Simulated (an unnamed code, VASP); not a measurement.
# CaTlRu: VASP beside the unnamed code

Contents of INCAR:

```
ALGO = Normal
EDIFF = 1E-6
ENCUT = 500
GGA = PE
GGA_COMPAT = False
ISIF = 2
ISMEAR = -1
LASPH = True
LCHARG = False
LREAL = False
LWAVE = False
NBANDS = 46
NELM = 120
PREC = Accurate
SIGMA = 0.1
```

Contents of KPOINTS:

```
k-points
0
Gamma
  8 8 5
```

POSCAR

```
CaTlRu
1.0
    4.7693470000      0.0000000000      0.0000000000
   -2.3846740000      4.1303780000      0.0000000000
    0.0000000000      0.0000000000      7.8153770000
Ca Ru Tl
2 2 2
Direct
    0.0000000000      0.0000000000      0.2470000000
    0.0000000000      0.0000000000      0.7470000000
    0.3333000000      0.6667000000      0.0518000000
    0.6666000000      0.3333000000      0.5518000000
    0.3333000000      0.6667000000      0.4670000000
    0.6666000000      0.3333000000      0.9670000000
```

Input for the unnamed code:

```yaml
crystal:
  lattice:
    - [4.769347, 0.0, 0.0]
    - [-2.384674, 4.130378, 0.0]
    - [0.0, 0.0, 7.815377]
  atoms:
    - { symbol: Ca, position: [0.0, 0.0, 0.247] }
    - { symbol: Ca, position: [0.0, 0.0, 0.747] }
    - { symbol: Ru, position: [0.3333, 0.6667, 0.0518] }
    - { symbol: Ru, position: [0.6666, 0.3333, 0.5518] }
    - { symbol: Tl, position: [0.3333, 0.6667, 0.467] }
    - { symbol: Tl, position: [0.6666, 0.3333, 0.967] }
  symmetry: { tolerance: 0.0003 }
kpoints:
  mp_grid: { grid: [8, 8, 5], shift: [0, 0, 0] }
  band_path:
    path:
      - [0.0, 0.0, 0.0]
      - [0.49999989, 1.4e-07, 0.0]
      - [0.33333326, 0.33333355, 0.0]
      - [0.0, 0.0, 0.0]
      - [0.0, 0.0, 0.5]
      - [0.49999989, 1.4e-07, 0.5]
      - [0.33333326, 0.33333355, 0.5]
      - [0.0, 0.0, 0.5]
    npoints: 7
magnetization:
  spin_polarized: false
scf:
  occupations: { method: fermi_dirac }
  lower_state_search: "off"
  max_iter: 200
hamiltonian:
  pseudopotentials: { kind: paw }
  xc: pbe
basis:
  ecutwfc: 420
  fft_grid_basis: typed
output:
  forces: true
  stress: true
  eigenvalues: true
  bader: true
  populations: true
  elf: true
  write_potential: true
  volumetric_format: npy
  dos:
    e_range: [-12, 8]
    de: 0.05
    projected: { site_lists: { Ca: [Ca], Ru: [Ru], Tl: [Tl] } }
checkpoint:
  read: saved_state
```

Alike in both runs: task single point; functional PBE; k mesh 8 × 8 × 5; no spin polarisation.

|  | VASP | unnamed code |
| --- | --- | --- |
| version | VASP 6.6.1 | unnamed code |
| potentials or method | VASP PAW PBE potentials, release 64 (Ca_sv, Ru_pv, Tl_d) | PAW plane waves |
| plane-wave cutoff (eV) | 500 | 420 |
| occupations | fermi-dirac, width 0.1 eV | fermi-dirac |
| valence electrons in the cell | 74 | 78 |

```csv
,VASP,unnamed code,unnamed code less VASP
pressure (GPa),-4.8,-4.8,-0.04
"traceless stress, the component that is largest in VASP (GPa)",-0.47,-0.47,+0.008
rms of the force components (eV/Å),0.051,0.050,-0.0003
```

Atom by atom the forces differ by 0.001 eV/Å (rms over components). VASP's potentials hold 74 valence electrons a cell and the unnamed code's 78, so a difference there can come from the potentials and not from the codes. The unnamed code's warnings: structure snapped to symmetry.

Neither program's run includes spin-orbit coupling.
